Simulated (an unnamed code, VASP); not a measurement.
## SiGe2 in VASP and in the unnamed code

```xyz
3
Lattice="0.0000 3.0761 3.0761 3.0761 0.0000 3.0761 3.0761 3.0761 0.0000" Properties=species:S:1:pos:R:3 pbc="T T T"
Si    0.0000    0.0000    0.0000
Ge    1.5380    1.5380    1.5380
Ge    4.6141    4.6141    4.6141
```

Alike in both runs: functional r2SCAN; k mesh 6 × 6 × 6; occupations gaussian, width 0.1 eV; no spin polarisation.

The unnamed code relaxed the structure, and its values are those at the end. VASP's run is a single point on that final structure, the one shown.

|  | VASP | unnamed code |
| --- | --- | --- |
| version | VASP 6.6.1 | unnamed code |
| potentials or method | VASP PAW PBE potentials, release 64 (Si, Ge_d) | scalar-relativistic, plane waves, PAW |
| plane-wave cutoff (eV) | 520 | 500 |
| valence electrons in the cell | 32 | 32 |

|  | VASP | unnamed code | unnamed code less VASP |
| --- | --- | --- | --- |
| gap on the k mesh at the Fermi level (eV) | none | none | - |
| pressure (GPa) | 0.0 | 0.0 | +0.06 |

VASP's potentials were made for PBE, not for r2SCAN. A gap of «none» marks a metal or a gap that the smearing closes. The functional is the same, so the differences come from potentials, cutoffs and numerics.

How long it took:

- unnamed code: 17 s of wall time on 1 thread of an AMD EPYC 7R43 (Zen 3), started by `dft run input.yaml --threads 1 --pin off --max-ram 2560MiB --backend cpu --events-out ev --progress --plain --runs-dir out`.

Each time is that of a single run on a host shared with other jobs, which can slow it. The unnamed code's time covers its whole relaxation, of 5 steps. The unnamed code was a development build.
